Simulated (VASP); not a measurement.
# Mg3O (Pm-3m) in VASP: single point with PBE

Aim: the single point of Mg3O with PBE.

All numbers are computed with VASP 6.6.1; they aren't measurements. Logs are shortened: lines on timing, memory, paths and dates and some standing lists are left out, and cuts for length are marked.

## (1) The cell of the first run

It takes space group Pm-3m (No. 221, cubic). The conventional cell has a = 4.113 Å, b = 4.113 Å, c = 4.113 Å, α = 90.00°, β = 90.00°, γ = 90.00°. Within 3.8 Å of Mg (site symmetry 4/mmm) lie 8 Mg at 2.91 Å and 4 O at 2.91 Å. O (site symmetry m-3m) has 12 Mg at 2.91 Å within 3.8 Å.

## (2) Single point, PBE

INCAR reads:

```
SYSTEM = Mg3O
ALGO = Normal
EDIFF = 1E-6
ENCUT = 600
GGA = PE
GGA_COMPAT = .FALSE.
ISIF = 2
ISMEAR = 0
LASPH = .TRUE.
LCHARG = .TRUE.
LELF = .TRUE.
LREAL = .FALSE.
LVHAR = .TRUE.
LWAVE = .FALSE.
NBANDS = 14
NELM = 120
PREC = Accurate
SIGMA = 0.1
```

KPOINTS reads:

```
k-points
0
G
  4 4 4
  0 0 0
```

POSCAR reads:

```
Mg3O
1.0
    4.1129870965      0.0000000000      0.0000000000
    0.0000000000      4.1129870965      0.0000000000
    0.0000000000      0.0000000000      4.1129870965
Mg O
3 1
Direct
    0.0000000000      0.5000000000      0.5000000000
    0.5000000000      0.0000000000      0.5000000000
    0.5000000000      0.5000000000      0.0000000000
    0.0000000000      0.0000000000      0.0000000000
```

Potentials or basis: VASP PAW PBE potentials, release 64 (Mg, O).

The run is started by

```
cat potpaw_PBE.64/Mg/POTCAR potpaw_PBE.64/O/POTCAR > POTCAR
mpirun -np 1 vasp_std > vasp.out
```

OUTCAR:

```text
SYSTEM = Mg3O
   EDIFF = 1E-6
   ENCUT = 600
   GGA = PE
   ISIF = 2
   ISMEAR = 0
   LASPH = .TRUE.
   LREAL = .FALSE.
   NELM = 120
   PREC = Accurate

 ion  position               nearest neighbor table
   1  0.000  0.500  0.500-   2 2.91   3 2.91   3 2.91   2 2.91   2 2.91   3 2.91   3 2.91   2 2.91

   2  0.500  0.000  0.500-   1 2.91   3 2.91   3 2.91   1 2.91   3 2.91   3 2.91   1 2.91   1 2.91

   3  0.500  0.500  0.000-   1 2.91   2 2.91   1 2.91   2 2.91   2 2.91   2 2.91   1 2.91   1 2.91

   4  0.000  0.000  0.000-

  LATTYP: Found a simple cubic cell.
 ALAT       =     4.1129870965

  Lattice vectors:

 A1 = (   4.1129870965,   0.0000000000,   0.0000000000)
 A2 = (   0.0000000000,   4.1129870965,   0.0000000000)
 A3 = (   0.0000000000,   0.0000000000,   4.1129870965)

Analysis of symmetry for initial positions (statically):
=====================================================================
 Subroutine PRICEL returns:
 Original cell was already a primitive cell.

 Routine SETGRP: Setting up the symmetry group for a
 simple cubic supercell.

 Subroutine GETGRP returns: Found 48 space group operations
 (whereof 48 operations were pure point group operations)
 out of a pool of 48 trial point group operations.

The static configuration has the point symmetry O_h .

Analysis of symmetry for dynamics (positions and initial velocities):
=====================================================================
 Subroutine PRICEL returns:
 Original cell was already a primitive cell.

 Routine SETGRP: Setting up the symmetry group for a
 simple cubic supercell.

 Subroutine GETGRP returns: Found 48 space group operations
 (whereof 48 operations were pure point group operations)
 out of a pool of 48 trial point group operations.

The dynamic configuration has the point symmetry O_h .

 Subroutine INISYM returns: Found 48 space group operations
 (whereof 48 operations are pure point group operations),
 and found     1 'primitive' translations

----------------------------------------------------------------------------------------

                                     Primitive cell

  volume of cell :      69.5780

  direct lattice vectors                    reciprocal lattice vectors
     4.112987097  0.000000000  0.000000000     0.243132297  0.000000000  0.000000000
     0.000000000  4.112987097  0.000000000     0.000000000  0.243132297  0.000000000
     0.000000000  0.000000000  4.112987097     0.000000000  0.000000000  0.243132297

  length of vectors
     4.112987097  4.112987097  4.112987097     0.243132297  0.243132297  0.243132297

  position of ions in fractional coordinates (direct lattice)
     0.000000000  0.500000000  0.500000000
     0.500000000  0.000000000  0.500000000
     0.500000000  0.500000000  0.000000000
     0.000000000  0.000000000  0.000000000

  ion indices of the primitive-cell ions
   primitive index   ion index
                 1           1
                 2           2
                 3           3
                 4           4

----------------------------------------------------------------------------------------

 KPOINTS: k-points

Automatic generation of k-mesh.
 Grid dimensions read from file:
 generate k-points for:    4    4    4

 Generating k-lattice:

  Cartesian coordinates                     Fractional coordinates (reciprocal lattice)
     0.060783074  0.000000000  0.000000000     0.250000000  0.000000000  0.000000000
     0.000000000  0.060783074  0.000000000     0.000000000  0.250000000  0.000000000
     0.000000000  0.000000000  0.060783074     0.000000000  0.000000000  0.250000000

  Length of vectors
     0.060783074  0.060783074  0.060783074

  Shift w.r.t. Gamma in fractional coordinates (k-lattice)
     0.000000000  0.000000000  0.000000000

 Subroutine IBZKPT returns following result:
 ===========================================

 Found     10 irreducible k-points:

 Following reciprocal coordinates:
            Coordinates               Weight
  0.000000  0.000000  0.000000      1.000000
  0.250000  0.000000  0.000000      6.000000
  0.500000  0.000000  0.000000      3.000000
  0.250000  0.250000  0.000000     12.000000
  0.500000  0.250000  0.000000     12.000000
  0.500000  0.500000  0.000000      3.000000
  0.250000  0.250000  0.250000      8.000000
  0.500000  0.250000  0.250000     12.000000
  0.500000  0.500000  0.250000      6.000000
  0.500000  0.500000  0.500000      1.000000
   k-points           NKPTS =     10   k-points in BZ     NKDIM =     10   number of bands    NBANDS=     14
   number of dos      NEDOS =    301   number of ions     NIONS =      4
   total plane-waves  NPLWV =  46656
   dimension x,y,z NGX =    36 NGY =   36 NGZ =   36
   dimension x,y,z NGXF=    72 NGYF=   72 NGZF=   72
   ions per type =               3   1
   NGX,Y,Z   is equivalent  to a cutoff of  14.55, 14.55, 14.55 a.u.
   NGXF,Y,Z  is equivalent  to a cutoff of  29.10, 29.10, 29.10 a.u.
 SYSTEM =  Mg3O
   PREC   = accura    normal or accurate (medium, high low for compatibility)
   ISTART =      0    job   : 0-new  1-cont  2-samecut
   ICHARG =      2    charge: 1-file 2-atom 10-const
   ISPIN  =      1    spin polarized calculation?
   LNONCOLLINEAR =      F non collinear calculations
   LSORBIT =      F    spin-orbit coupling
   LASPH  =      T    aspherical Exc in radial PAW
   ENCUT  =  600.0 eV  44.10 Ry    6.64 a.u.   8.21  8.21  8.21*2*pi/ulx,y,z
   NELM   =    120;   NELMIN=  2; NELMDL= -5     # of ELM steps
   EDIFF  = 0.1E-05   stopping-criterion for ELM
   LREAL  =      F    real-space projection
   EDIFFG = 0.1E-04   stopping-criterion for IOM
   NSW    =      0    number of steps for IOM
   IBRION =     -1    ionic relax: 0-MD 1-quasi-New 2-CG
   NFREE  =      0    steps in history (QN), initial steepest desc. (CG)
   ISIF   =      2    stress and relaxation
   ISYM   =      2    0-nonsym 1-usesym 2-fastsym
   POTIM  = 0.5000    time-step for ionic-motion
   TEBEG  =    0.0;   TEEND  =   0.0 temperature during run
   PSTRESS=    0.0 pullay stress
   NELECT =      12.0000    total number of electrons
   NUPDOWN=      -1.0000    fix difference up-down
   EMIN   =  10.00;   EMAX   =-10.00  energy-range for DOS
   EFERMI =   0.00;   METHOD = LEGACY
   ISMEAR =     0;   SIGMA  =   0.10  broadening in eV -4-tet -1-fermi 0-gaus
   EFERMI_NEDOS =   21; number of points for ismear=-14 and -15
   IALGO  =     38    algorithm
   IMIX   =      4    mixing-type and parameters
     AMIX     =   0.40;   BMIX     =  1.00
     AMIX_MAG =   1.60;   BMIX_MAG =  1.00
  volume/ion in A,a.u.               =      17.39       117.38
  Fermi-wavevector in a.u.,A,eV,Ry     =   0.911265  1.722041 11.298325  0.830403
  Thomas-Fermi vector in A             =   2.035524
   LORBIT       =      0    0 simple, 1 ext, 2 COOP (PROOUT), +10 PAW based schemes
   GGA     = PE    functional components
   LHFCALC =     F    Hartree Fock is set to
   AEXX    =    0.0000 exact exchange contribution
   IVDW    =     0    specifies the selected vdW correction
   LEPSILON=     F    determine dielectric tensor
   LRPA    =     F    only Hartree local field effects (RPA)
 non-spin polarized calculation
 Gauss-broadening in eV      SIGMA  =   0.10
  energy-cutoff  :      600.00
  volume of cell :       69.58
 maximum number of plane-waves:      2360
 NGX is ok and might be reduce to    36

 number of electron      11.9999996 magnetization

 Free energy of the ion-electron system (eV)
  ---------------------------------------------------
  ext. energy  EPLUGINS =         0.00000000
  ---------------------------------------------------
  free energy    TOTEN  =        -9.87606860 eV

  energy without entropy =       -9.86402099  energy(sigma->0) =       -9.87004480

 E-fermi :   3.3857     XC(G=0):  -9.0931

 val. band max:        3.3389962576   @ k =   0.5000   0.5000   0.2500
 cond. band min:       3.6100909851   @ k =   0.5000   0.5000   0.0000
 fundamental gap:      0.2710947274
 Fermi energy:         3.3856633656

 k-point     1 :       0.0000    0.0000    0.0000
  band No.  band energies     occupation
      1     -13.9693      2.00000
      2      -2.8522      2.00000
      3       0.1336      2.00000
      4       0.1336      2.00000
      5       0.1336      2.00000
      6       5.5279      0.00000
      7       5.5279      0.00000
      8       5.7318      0.00000
      9       5.7318      0.00000
     10       5.7318      0.00000
     11       7.3279      0.00000
     12      11.2054      0.00000
     13      11.2054      0.00000
     14      11.2054      0.00000

 k-point     2 :       0.2500    0.0000    0.0000
  band No.  band energies     occupation
      1     -13.9402      2.00000
      2      -2.8084      2.00000
      3       0.0601      2.00000
      4       0.2457      2.00000
      5       0.2457      2.00000
      6       3.1440      1.99937
      7       5.6571      0.00000
      8       5.6571      0.00000
      9       6.0131      0.00000
     10       7.1328      0.00000
     11       9.5257      0.00000
     12       9.5257      0.00000
     13      10.0615      0.00000
     14      10.7134      0.00000

 k-point     3 :       0.5000    0.0000    0.0000
  band No.  band energies     occupation
      1     -13.9108      2.00000
      2      -2.8105      2.00000
      3       0.3673      2.00000
      4       0.3673      2.00000
      5       0.4141      2.00000
      6       1.6252      2.00000
      7       5.5448      0.00000
      8       5.5448      0.00000
      9       6.8521      0.00000
     10       8.1836      0.00000
     11       8.7555      0.00000
     12       8.7555      0.00000
     13       9.0103      0.00000
     14      12.5242      0.00000

 k-point     4 :       0.2500    0.2500    0.0000
  band No.  band energies     occupation
      1     -13.9143      2.00000
      2      -2.5620      2.00000
      3      -0.6936      2.00000
      4       0.3396      2.00000
      5       0.9190      2.00000
      6       2.6683      2.00000
      7       4.1504      0.00000
      8       5.8164      0.00000
      9       6.5846      0.00000
     10       7.9274      0.00000
     11       8.9794      0.00000
     12       9.2549      0.00000
     13      10.5040      0.00000
     14      10.8929      0.00000

 k-point     5 :       0.5000    0.2500    0.0000
  band No.  band energies     occupation
      1     -13.8881      2.00000
      2      -2.3348      2.00000
      3      -0.8463      2.00000
      4       0.4397      2.00000
      5       0.9346      2.00000
      6       1.9293      2.00000
      7       4.2871      0.00000
      8       5.7842      0.00000
      9       5.9957      0.00000
     10       8.3918      0.00000
     11       8.7780      0.00000
     12       9.3506      0.00000
     13       9.9582      0.00000
     14      11.6747      0.00000

 k-point     6 :       0.5000    0.5000    0.0000
  band No.  band energies     occupation
      1     -13.8652      2.00000
      2      -1.3426      2.00000
      3      -1.3426      2.00000
      4      -0.4104      2.00000
      5       0.5157      2.00000
      6       3.6101      0.00150
      7       3.8629      0.00000
      8       3.8629      0.00000
      9       6.9668      0.00000
     10       8.0437      0.00000
     11       8.0437      0.00000
     12       9.5144      0.00000
     13      10.5567      0.00000
     14      10.5567      0.00000

 k-point     7 :       0.2500    0.2500    0.2500
  band No.  band energies     occupation
      1     -13.8912      2.00000
      2      -2.2504      2.00000
      3      -0.4599      2.00000
      4      -0.4599      2.00000
      5       1.1509      2.00000
      6       3.3019      1.76359
      7       3.9693      0.00000
      8       3.9693      0.00000
      9       7.0235      0.00000
     10       7.0235      0.00000
     11       8.3087      0.00000
     12      10.6821      0.00000
     13      10.6821      0.00000
     14      11.3859      0.00000

 k-point     8 :       0.5000    0.2500    0.2500
  band No.  band energies     occupation
      1     -13.8678      2.00000
      2      -1.8857      2.00000
      3      -0.7947      2.00000
      4      -0.1765      2.00000
      5       0.8274      2.00000
      6       2.7553      2.00000
      7       3.6539      0.00015
      8       4.9093      0.00000
      9       6.0196      0.00000
     10       6.2683      0.00000
     11       7.8304      0.00000
     12      11.3789      0.00000
     13      11.9631      0.00000
     14      12.5258      0.00000

 k-point     9 :       0.5000    0.5000    0.2500
  band No.  band energies     occupation
      1     -13.8472      2.00000
      2      -1.0384      2.00000
      3      -1.0384      2.00000
      4      -0.1627      2.00000
      5       0.0763      2.00000
      6       3.3390      1.49073
      7       3.3390      1.49073
      8       4.5156      0.00000
      9       4.8496      0.00000
     10       6.6920      0.00000
     11       6.6920      0.00000
     12      11.5152      0.00000
     13      12.8828      0.00000
     14      13.4303      0.00000

 k-point    10 :       0.5000    0.5000    0.5000
  band No.  band energies     occupation
      1     -13.8290      2.00000
      2      -0.6338      2.00000
      3      -0.6338      2.00000
      4      -0.6338      2.00000
      5       1.0127      2.00000
      6       2.6271      2.00000
      7       2.6271      2.00000
      8       2.6271      2.00000
      9       6.1810      0.00000
     10       6.1810      0.00000
     11       6.1810      0.00000
     12       9.9835      0.00000
     13      16.6996      0.00000
     14      16.6996      0.00000

------------------------ aborting loop because EDIFF is reached ----------------------------------------

  FORCE on cell =-STRESS in cart. coord.  units (eV):
  Direction    XX          YY          ZZ          XY          YZ          ZX
  --------------------------------------------------------------------------------------
  -------------------------------------------------------------------------------------
  Total        0.0401628      0.0401628      0.0401628     -0.0000000     -0.0000000      0.0000000
  in kB        0.9248315      0.9248315      0.9248315     -0.0000000     -0.0000000      0.0000000
  external PRESSURE =       0.9248315 kB  Pullay stress =       0.0000000 kB

 VOLUME and BASIS-vectors are now :
 -----------------------------------------------------------------------------
  energy-cutoff  :      600.00
  volume of cell :       69.58
      direct lattice vectors                 reciprocal lattice vectors
     4.112987097  0.000000000  0.000000000     0.243132297  0.000000000  0.000000000
     0.000000000  4.112987097  0.000000000     0.000000000  0.243132297  0.000000000
     0.000000000  0.000000000  4.112987097     0.000000000  0.000000000  0.243132297

 POSITION                                       TOTAL-FORCE (eV/Angst)
 -----------------------------------------------------------------------------------
      0.00000      2.05649      2.05649         0.000000      0.000000      0.000000
      2.05649      0.00000      2.05649         0.000000      0.000000      0.000000
      2.05649      2.05649      0.00000         0.000000      0.000000      0.000000
      0.00000      0.00000      0.00000         0.000000      0.000000      0.000000
 -----------------------------------------------------------------------------------
    total drift:                                0.000000     -0.000000     -0.000000

  FREE ENERGIE OF THE ION-ELECTRON SYSTEM (eV)
  ---------------------------------------------------
  free  energy   TOTEN  =        -9.8760686029 eV

  energy  without entropy=       -9.8640209912  energy(sigma->0) =       -9.87004480
```

Wall time 13 s (1 thread of Intel Xeon 8481C, shared host); peak memory 0.2 GiB.

What came out:

```
Free energy            : -9.8761 eV
Pressure               : 0.1 GPa
Band gap on the k mesh : zero (bands 6 and 7 overlap by 2.90 eV)
```

Caveat: the k points lie up to 0.38 Å⁻¹ apart, too coarse for converged energies and pressures of a metal.

The gap in the log of VASP goes by the Fermi energy; the results here count the filled bands.